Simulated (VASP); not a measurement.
A run of VASP 6.6.1:

Contents of INCAR:

```
SYSTEM = MoS2
  PREC = Accurate
  ENCUT = 500
  EDIFF = 1E-6
  ISMEAR = -1
  SIGMA = 0.1
  LREAL = .False.
  LASPH = .True.
  NELM = 120
  ALGO = Normal
  ISIF = 2
  LWAVE = .False.
  LCHARG = .True.
  GGA = CA
  LELF = .True.
  LVHAR = .True.
  NBANDS = 20
  GGA_COMPAT = .False.
```

KPOINTS

```
regular mesh
0
Gamma
  10 10 2
  0 0 0
```

The input POSCAR:

```
MoS2
1.0
    3.2363341474      0.0000000000      0.0000000000
   -1.6181670737      2.8027475927      0.0000000000
    0.0000000000      0.0000000000     17.6188242360
Mo S
1 2
Direct
    0.0000000000      0.0000000000      0.0000000000
    0.3333333333      0.6666666667      0.0894929800
    0.3333333333      0.6666666667      0.9105070200
```

Potentials or basis: VASP PAW LDA potentials, release 64 (Mo_sv, S).

Command:

```sh
$ cat potpaw_LDA.64/Mo_sv/POTCAR potpaw_LDA.64/S/POTCAR > POTCAR
$ mpirun -np 1 vasp_std > vasp.out
```

Hardware: 1 thread of Intel Xeon 8481C, on a shared host.

Q: Estimate the wall time of this run.

A: Wall time 66 s on 1 thread of Intel Xeon 8481C, on a shared host, peak memory 0.25 GiB. Counts: scf iterations 22, k points 28.
